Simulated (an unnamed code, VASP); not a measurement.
**SiC18 in VASP and in the unnamed code**

```
C Si
1.0
     7.39800    0.00000    0.00000
    -3.69900    6.40686    0.00000
     0.00000    0.00000   13.00000
C Si
18 1
Cartesian
  -0.0055 -0.0092 1.0011
  1.2242 0.7078 0.9895
  -1.2301 2.1248 1.0287
  0.0057 2.8551 1.0072
  -2.4691 4.2840 1.0071
  -1.2370 4.9853 0.9532
  2.4551 -0.0029 0.9537
  3.6871 0.7004 0.9533
  1.2303 2.1313 1.0011
  2.4539 2.8421 1.0011
  -0.0030 4.2728 0.9533
  1.2291 4.9761 0.9536
  4.9211 -0.0121 0.9532
  6.1532 0.6894 1.0075
  3.6786 2.1181 1.0075
  4.9143 2.8486 1.0284
  2.4600 4.2655 0.9893
  3.6897 4.9825 1.0009
  5.5387 2.4839 3.0003
```

Alike in both runs: functional PBEsol; k mesh 2 × 2 × 1; occupations fermi-dirac, width 0.05 eV; collinear spin.

The unnamed code relaxed the structure, and its values are those at the end. VASP's run is a single point on that final structure, the one shown.

|  | VASP | unnamed code |
| --- | --- | --- |
| version | VASP 6.6.1 | unnamed code |
| potentials or method | VASP PAW PBE potentials, release 64 (C, Si) | scalar-relativistic, plane waves, PAW |
| plane-wave cutoff (eV) | 520 | 420 |
| valence electrons in the cell | 76 | 76 |

The unnamed code gave:

* rms of the force components (eV/Å): 0.001
* net moment per atom (μB): 0.05
* size of the moment on the site where the two differ most (μB): 0.18

Q: Which values does VASP return?

A: rms of the force components (eV/Å): 0.003; net moment per atom (μB): 0.05; size of the moment on the site where the two differ most (μB): 0.25.

VASP's potentials were made for PBE, not for PBEsol. Site moments also hang on the region over which each program counts them.

The k mesh is coarse, so the values compare programs but aren't converged.

Run times:

- unnamed code: 101 s of wall time on 2 threads of an Intel Xeon Platinum 8259CL (Skylake/Cascade Lake), started by `dft run input.yaml --threads 2 --pin off --max-ram 5120MiB --backend cpu --events-out ev --progress --plain --runs-dir out`.

Each run was timed once on a shared host, so it is rough. The unnamed code's time covers its whole relaxation, of 6 steps. The unnamed code was a development build.
